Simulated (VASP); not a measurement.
# TlPtN (P4/mmm) in VASP: further runs

TlPtN is run at these levels: PBE; tasks: single point, relaxation of cell and atoms.

Program: VASP 6.6.1. These are calculated values, not measurements. Logs are shortened: lines on timing, memory, paths and dates and some standing lists are left out, and cuts for length are marked.

### Step 1. The cell of the first run

It takes space group P4/mmm (No. 123, tetragonal). Conventional cell: a = 3.988 Å, b = 3.988 Å, c = 7.626 Å, α = 90.00°, β = 90.00°, γ = 90.00°. Tl (site symmetry 4mm) has 4 Pt at 2.84 Å and 1 Tl at 3.14 Å and 4 N at 3.28 Å within 3.7 Å. Pt (site symmetry 4mm) has 1 N at 1.97 Å and 1 Pt at 2.54 Å within 2.6 Å. Within 1.5 Å of N (site symmetry 4mm) lie 1 N at 1.14 Å.

### Step 2. Single point, PBE (20.22 Å³/atom)

INCAR

```
SYSTEM = TlPtN
PREC     = Accurate       ! precision mode
ENCUT    = 700            ! plane-wave cutoff, eV
EDIFF    = 1E-6           ! SCF threshold, eV
ISMEAR   = 0              ! smearing method
SIGMA    = 0.1            ! smearing width, eV
LREAL    = .False.        ! projectors in reciprocal space
LASPH    = .True.         ! aspherical terms in the spheres
NELM     = 120            ! most SCF steps
ALGO     = Normal         ! electronic algorithm
ISIF     = 2              ! what is computed and relaxed
LWAVE    = .False.        ! write WAVECAR
LCHARG   = .True.         ! write CHGCAR
GGA      = PE             ! functional
LELF     = .True.         ! ELF
LVHAR    = .True.       
NBANDS   = 45             ! bands
GGA_COMPAT= .False.
```

KPOINTS

```
Automatic mesh
0
Gamma
  8 8 4
  0 0 0
```

POSCAR

```
TlPtN
1.0
    3.9882480190      0.0000000000      0.0000000000
    0.0000000000      3.9882480190      0.0000000000
    0.0000000000      0.0000000000      7.6259352866
Tl Pt N
2 2 2
Direct
    0.0000000000      0.0000000000      0.7940599692
    0.0000000000      0.0000000000      0.2059400308
    0.5000000000      0.5000000000      0.1667176835
    0.5000000000      0.5000000000      0.8332823165
    0.5000000000      0.5000000000      0.4255583808
    0.5000000000      0.5000000000      0.5744416192
```

Potentials or basis: VASP PAW PBE potentials, release 64 (Tl_d, Pt_sv_GW, N).

On the command line:

```sh
$ cat potpaw_PBE.64/Tl_d/POTCAR potpaw_PBE.64/Pt_sv_GW/POTCAR potpaw_PBE.64/N/POTCAR > POTCAR
$ mpirun -np 1 vasp_std > vasp.out
```

OUTCAR:

```text
SYSTEM = TlPtN
   PREC = Accurate
   ENCUT = 700
   EDIFF = 1E-6
   ISMEAR = 0
   LREAL = .False.
   LASPH = .True.
   NELM = 120
   ISIF = 2
   GGA = PE

 ion  position               nearest neighbor table
   1  0.000  0.000  0.794-   4 2.84   4 2.84   4 2.84   4 2.84   2 3.14
   2  0.000  0.000  0.206-   3 2.84   3 2.84   3 2.84   3 2.84   1 3.14
   3  0.500  0.500  0.167-   5 1.97   4 2.54   2 2.84   2 2.84   2 2.84   2 2.84
   4  0.500  0.500  0.833-   6 1.97   3 2.54   1 2.84   1 2.84   1 2.84   1 2.84
   5  0.500  0.500  0.426-   6 1.14   3 1.97
   6  0.500  0.500  0.574-   5 1.14   4 1.97

  LATTYP: Found a simple tetragonal cell.
 ALAT       =     3.9882480190
 C/A-ratio  =     1.9121015670

  Lattice vectors:

 A1 = (   3.9882480190,   0.0000000000,   0.0000000000)
 A2 = (   0.0000000000,   3.9882480190,   0.0000000000)
 A3 = (   0.0000000000,   0.0000000000,   7.6259352866)

Analysis of symmetry for initial positions (statically):
=====================================================================
 Subroutine PRICEL returns:
 Original cell was already a primitive cell.

 Routine SETGRP: Setting up the symmetry group for a
 simple tetragonal supercell.

 Subroutine GETGRP returns: Found 16 space group operations
 (whereof 16 operations were pure point group operations)
 out of a pool of 16 trial point group operations.

The static configuration has the point symmetry D_4h.

Analysis of symmetry for dynamics (positions and initial velocities):
=====================================================================
 Subroutine PRICEL returns:
 Original cell was already a primitive cell.

 Routine SETGRP: Setting up the symmetry group for a
 simple tetragonal supercell.

 Subroutine GETGRP returns: Found 16 space group operations
 (whereof 16 operations were pure point group operations)
 out of a pool of 16 trial point group operations.

The dynamic configuration has the point symmetry D_4h.

 Subroutine INISYM returns: Found 16 space group operations
 (whereof 16 operations are pure point group operations),
 and found     1 'primitive' translations

----------------------------------------------------------------------------------------

                                     Primitive cell

  volume of cell :     121.2991

  direct lattice vectors                    reciprocal lattice vectors
     3.988248019  0.000000000  0.000000000     0.250736663  0.000000000  0.000000000
     0.000000000  3.988248019  0.000000000     0.000000000  0.250736663  0.000000000
     0.000000000  0.000000000  7.625935287     0.000000000  0.000000000  0.131131456

  length of vectors
     3.988248019  3.988248019  7.625935287     0.250736663  0.250736663  0.131131456

  position of ions in fractional coordinates (direct lattice)
     0.000000000  0.000000000  0.794059969
     0.000000000  0.000000000  0.205940031
     0.500000000  0.500000000  0.166717684
     0.500000000  0.500000000  0.833282316
     0.500000000  0.500000000  0.425558381
     0.500000000  0.500000000  0.574441619

  ion indices of the primitive-cell ions
   primitive index   ion index
                 1           1
                 2           2
                 3           3
                 4           4
                 5           5
                 6           6

----------------------------------------------------------------------------------------

 KPOINTS: Automatic mesh

Automatic generation of k-mesh.
 Grid dimensions read from file:
 generate k-points for:    8    8    4

 Generating k-lattice:

  Cartesian coordinates                     Fractional coordinates (reciprocal lattice)
     0.031342083  0.000000000  0.000000000     0.125000000  0.000000000  0.000000000
     0.000000000  0.031342083  0.000000000     0.000000000  0.125000000  0.000000000
     0.000000000  0.000000000  0.032782864     0.000000000  0.000000000  0.250000000

  Length of vectors
     0.031342083  0.031342083  0.032782864

  Shift w.r.t. Gamma in fractional coordinates (k-lattice)
     0.000000000  0.000000000  0.000000000

 Subroutine IBZKPT returns following result:
 ===========================================

 Found     45 irreducible k-points:

 Following reciprocal coordinates:
            Coordinates               Weight
  0.000000  0.000000  0.000000      1.000000
  0.125000  0.000000  0.000000      4.000000
  0.250000  0.000000  0.000000      4.000000
  0.375000  0.000000  0.000000      4.000000
  0.500000  0.000000  0.000000      2.000000
  0.125000  0.125000  0.000000      4.000000
[... 16 lines left out ...]
  0.375000  0.125000  0.250000     16.000000
  0.500000  0.125000  0.250000      8.000000
 [... further k-points ...]
   k-points           NKPTS =     45   k-points in BZ     NKDIM =     45   number of bands    NBANDS=     45
   number of dos      NEDOS =    301   number of ions     NIONS =      6
   total plane-waves  NPLWV =  90720
   dimension x,y,z NGX =    36 NGY =   36 NGZ =   70
   dimension x,y,z NGXF=    72 NGYF=   72 NGZF=  140
   ions per type =               2   2   2
   NGX,Y,Z   is equivalent  to a cutoff of  15.01, 15.01, 15.26 a.u.
   NGXF,Y,Z  is equivalent  to a cutoff of  30.01, 30.01, 30.52 a.u.
 SYSTEM =  TlPtN
   PREC   = accura    normal or accurate (medium, high low for compatibility)
   ISTART =      0    job   : 0-new  1-cont  2-samecut
   ICHARG =      2    charge: 1-file 2-atom 10-const
   ISPIN  =      1    spin polarized calculation?
   LNONCOLLINEAR =      F non collinear calculations
   LSORBIT =      F    spin-orbit coupling
   LASPH  =      T    aspherical Exc in radial PAW
   ENCUT  =  700.0 eV  51.45 Ry    7.17 a.u.   8.60  8.60 16.45*2*pi/ulx,y,z
   NELM   =    120;   NELMIN=  2; NELMDL= -5     # of ELM steps
   EDIFF  = 0.1E-05   stopping-criterion for ELM
   LREAL  =      F    real-space projection
   EDIFFG = 0.1E-04   stopping-criterion for IOM
   NSW    =      0    number of steps for IOM
   IBRION =     -1    ionic relax: 0-MD 1-quasi-New 2-CG
   NFREE  =      0    steps in history (QN), initial steepest desc. (CG)
   ISIF   =      2    stress and relaxation
   ISYM   =      2    0-nonsym 1-usesym 2-fastsym
   POTIM  = 0.5000    time-step for ionic-motion
   TEBEG  =    0.0;   TEEND  =   0.0 temperature during run
   PSTRESS=    0.0 pullay stress
   NELECT =      72.0000    total number of electrons
   NUPDOWN=      -1.0000    fix difference up-down
   EMIN   =  10.00;   EMAX   =-10.00  energy-range for DOS
   EFERMI =   0.00;   METHOD = LEGACY
   ISMEAR =     0;   SIGMA  =   0.10  broadening in eV -4-tet -1-fermi 0-gaus
   EFERMI_NEDOS =   21; number of points for ismear=-14 and -15
   IALGO  =     38    algorithm
   IMIX   =      4    mixing-type and parameters
     AMIX     =   0.40;   BMIX     =  1.00
     AMIX_MAG =   1.60;   BMIX_MAG =  1.00
  volume/ion in A,a.u.               =      20.22       136.43
  Fermi-wavevector in a.u.,A,eV,Ry     =   1.375836  2.599952 25.754786  1.892923
  Thomas-Fermi vector in A             =   2.501135
   LORBIT       =      0    0 simple, 1 ext, 2 COOP (PROOUT), +10 PAW based schemes
   GGA     = PE    functional components
   LHFCALC =     F    Hartree Fock is set to
   AEXX    =    0.0000 exact exchange contribution
   IVDW    =     0    specifies the selected vdW correction
   LEPSILON=     F    determine dielectric tensor
   LRPA    =     F    only Hartree local field effects (RPA)
 non-spin polarized calculation
 Gauss-broadening in eV      SIGMA  =   0.10
  energy-cutoff  :      700.00
  volume of cell :      121.30
 maximum number of plane-waves:      5136
 NGX is ok and might be reduce to    36

 number of electron      71.9999995 magnetization

 Free energy of the ion-electron system (eV)
  ---------------------------------------------------
  ext. energy  EPLUGINS =         0.00000000
  ---------------------------------------------------
  free energy    TOTEN  =       -32.07415826 eV

  energy without entropy =      -32.07007364  energy(sigma->0) =      -32.07211595

 E-fermi :   6.2288     XC(G=0): -10.3834

 val. band max:        6.0660495869   @ k =   0.5000   0.3750   0.5000
 cond. band min:       6.2422264878   @ k =   0.2500   0.2500   0.2500
 fundamental gap:      0.1761769008
 Fermi energy:         6.2287771010

 k-point     1 :       0.0000    0.0000    0.0000
  band No.  band energies     occupation
      1     -92.4608      2.00000
      2     -92.4423      2.00000
      3     -47.0470      2.00000
      4     -46.7503      2.00000
      5     -46.4713      2.00000
      6     -46.4713      2.00000
[... 37 lines left out ...]
     44      10.8727      0.00000
     45      12.3868      0.00000

 k-point     2 :       0.1250    0.0000    0.0000
  band No.  band energies     occupation
      1     -92.4608      2.00000
      2     -92.4424      2.00000
      3     -47.0470      2.00000
      4     -46.7503      2.00000
      5     -46.4717      2.00000
      6     -46.4713      2.00000
[... 37 lines left out ...]
     44      11.2238      0.00000
     45      12.5634      0.00000

 k-point     3 :       0.2500    0.0000    0.0000
  band No.  band energies     occupation
      1     -92.4608      2.00000
      2     -92.4423      2.00000
      3     -47.0469      2.00000
      4     -46.7502      2.00000
      5     -46.4727      2.00000
      6     -46.4714      2.00000
[... 37 lines left out ...]
     44      12.1480      0.00000
     45      13.0017      0.00000

 k-point     4 :       0.3750    0.0000    0.0000
  band No.  band energies     occupation
      1     -92.4608      2.00000
      2     -92.4423      2.00000
      3     -47.0469      2.00000
      4     -46.7502      2.00000
      5     -46.4736      2.00000
      6     -46.4715      2.00000
[... 901 lines left out ...]
     44      12.5433      0.00000
     45      13.9705      0.00000

 k-point    23 :       0.3750    0.1250    0.2500
  band No.  band energies     occupation
      1     -92.4608      2.00000
      2     -92.4423      2.00000
      3     -47.0468      2.00000
      4     -46.7502      2.00000
      5     -46.4736      2.00000
      6     -46.4718      2.00000
[... 37 lines left out ...]
     44      11.9165      0.00000
     45      13.0284      0.00000

 k-point    24 :       0.5000    0.1250    0.2500
  band No.  band energies     occupation
      1     -92.4608      2.00000
      2     -92.4423      2.00000
      3     -47.0468      2.00000
      4     -46.7502      2.00000
      5     -46.4740      2.00000
      6     -46.4718      2.00000
[... 37 lines left out ...]
     44      12.4244      0.00000
     45      12.4423      0.00000

 [... further k-points ...]

------------------------ aborting loop because EDIFF is reached ----------------------------------------

  FORCE on cell =-STRESS in cart. coord.  units (eV):
  Direction    XX          YY          ZZ          XY          YZ          ZX
  --------------------------------------------------------------------------------------
  -------------------------------------------------------------------------------------
  Total        4.7829330      4.7829330      5.7214264      0.0000000      0.0000000      0.0000000
  in kB       63.1753197     63.1753197     75.5714002      0.0000000      0.0000000      0.0000000
  external PRESSURE =      67.3073465 kB  Pullay stress =       0.0000000 kB

 VOLUME and BASIS-vectors are now :
 -----------------------------------------------------------------------------
  energy-cutoff  :      700.00
  volume of cell :      121.30
      direct lattice vectors                 reciprocal lattice vectors
     3.988248019  0.000000000  0.000000000     0.250736663  0.000000000  0.000000000
     0.000000000  3.988248019  0.000000000     0.000000000  0.250736663  0.000000000
     0.000000000  0.000000000  7.625935287     0.000000000  0.000000000  0.131131456

 POSITION                                       TOTAL-FORCE (eV/Angst)
 -----------------------------------------------------------------------------------
      0.00000      0.00000      6.05545         0.000000      0.000000     -0.006777
      0.00000      0.00000      1.57049         0.000000      0.000000      0.006777
      1.99412      1.99412      1.27138         0.000000      0.000000      0.016073
      1.99412      1.99412      6.35456         0.000000      0.000000     -0.016073
      1.99412      1.99412      3.24528         0.000000     -0.000000     -0.959966
      1.99412      1.99412      4.38065         0.000000      0.000000      0.959966
 -----------------------------------------------------------------------------------
    total drift:                                0.000000      0.000000      0.000000

  FREE ENERGIE OF THE ION-ELECTRON SYSTEM (eV)
  ---------------------------------------------------
  free  energy   TOTEN  =       -32.0741582587 eV

  energy  without entropy=      -32.0700736392  energy(sigma->0) =      -32.07211595
```

It took 5.2 min on 1 thread of Intel Xeon Platinum 8259CL at 2.50GHz (Skylake/Cascade Lake), shared host; peak memory 0.53 GiB.

What came out:

```
Free energy            : -32.0742 eV
Pressure               : 6.7 GPa
Largest force          : 0.960 eV/Å
Band gap on the k mesh : zero (bands 36 and 37 overlap by 1.31 eV)
```

Forces in eV/Å, atoms in the order of the input:
```
Tl   0.000  0.000 -0.007
Tl   0.000  0.000  0.007
Pt   0.000  0.000  0.016
Pt   0.000  0.000 -0.016
N    0.000  0.000 -0.960
N    0.000  0.000  0.960
```

Stress tensor (GPa, compression positive):
```
6.32 0.00 0.00
0.00 6.32 0.00
0.00 0.00 7.56
```

Caveat: the standard files for N, O and F lose accuracy on very short bonds; the cell stands under pressure; spin-orbit coupling is left out, which moves the levels of the heavy elements.

### Step 3. Relaxation of cell and atoms, PBE

INCAR

```
SYSTEM = TlPtN
  PREC = Accurate
  ENCUT = 600
  EDIFF = 1E-7
  ISMEAR = 0
  SIGMA = 0.15
  LREAL = .False.
  LASPH = .True.
  NELM = 120
  ALGO = Normal
  ISIF = 3
  LWAVE = .False.
  LCHARG = .False.
  GGA = PE
  IBRION = 2
  NSW = 36
  EDIFFG = -0.08
  GGA_COMPAT = .False.
  NELMIN = 4
```

KPOINTS

```
regular mesh
0
Gamma
  4 4 2
  0 0 0
```

POSCAR

```
TlPtN
1.0
    3.2396554100      0.0000000000      0.0000000000
    0.0000000000      3.2396554100      0.0000000000
    0.0000000000      0.0000000000      6.3538559800
Tl Pt N
1 1 1
Direct
    0.5000000000      0.5000000000      0.5000000000
    0.5000000000      0.5000000000      0.0000000000
    0.0000000000      0.0000000000      0.0000000000
```

Potentials or basis: VASP PAW PBE potentials, release 64 (Tl_d, Pt, N).

On the command line:

```sh
$ cat potpaw_PBE.64/Tl_d/POTCAR potpaw_PBE.64/Pt/POTCAR potpaw_PBE.64/N/POTCAR > POTCAR
$ mpirun -np 1 vasp_std > vasp.out
```

Wall time 2.5 min (1 thread of Intel Xeon (Emerald Rapids), shared host); peak memory 0.22 GiB.

The run converged. Its results:

```yaml
Free_energy: -14.3098 eV
Relaxed_volume: 19.14 Å³/atom
Relaxed_cell: a = 2.963 Å, b = 2.963 Å, c = 6.540 Å, α = 90.00°, β = 90.00°, γ = 90.00°
Space_group_after_relaxing_to_0.1_Å: P4/mmm (No. 123)
Energy_gained_by_relaxing: 260.8 meV/atom
Ionic_steps: 9
Pressure_after_relaxing: 0.0 GPa
Band_gap_on_the_k_mesh: zero (bands 14 and 15 overlap by 2.31 eV)
```

Step by step:
```
step  energy change (eV)  largest force (eV/Å)  pressure (GPa)  volume (Å³)
   1              0.0000                0.0000          -12.45        66.69
   2             -0.5091                0.0000           15.71        51.14
   3             -0.7646                0.0000            0.30        55.75
   4             -0.7651                0.0000            0.83        55.54
   5             -0.7762                0.0000            0.69        56.15
   6             -0.7810                0.0000            0.70        57.38
   7             -0.7818                0.0000            0.66        57.07
   8             -0.7803                0.0000           -1.05        58.03
   9             -0.7825                0.0000            0.00        57.41
```

Final structure:
```yaml
crystal:
  lattice:
    - [2.96294, 0.00000, 0.00000]
    - [0.00000, 2.96294, 0.00000]
    - [0.00000, 0.00000, 6.53977]
  atoms:
    - { symbol: Tl, position: [0.50000, 0.50000, 0.50000] }
    - { symbol: Pt, position: [0.50000, 0.50000, 0.00000] }
    - { symbol: N, position: [0.00000, 0.00000, 0.00000] }
```

Levels at points of the mesh, in eV from the Fermi level:
```
           k point  band 12  band 13  band 14  band 15  band 16  band 17
(0.00, 0.00, 0.00)    -2.33    -2.29    -2.12    -2.12     0.88     3.47
(0.50, 0.00, 0.00)    -1.72    -1.69    -0.54     1.11     1.47     5.32
(0.50, 0.50, 0.00)    -1.89    -0.88     0.12     0.82     1.47     1.47
(0.00, 0.00, 0.50)    -2.33    -2.33    -2.13    -2.13     1.17     5.13
(0.50, 0.00, 0.50)    -1.91    -1.38    -0.95     1.15     4.77     5.32
(0.50, 0.50, 0.50)    -1.89    -0.88    -0.50     0.82     1.61     1.61
```

Caveat: the k points lie up to 0.53 Å⁻¹ apart in the final cell, too coarse for converged energies and pressures of a metal; spin-orbit coupling is left out, which moves the levels of the heavy elements.

The gap in the log of VASP goes by the Fermi energy; the results here count the filled bands.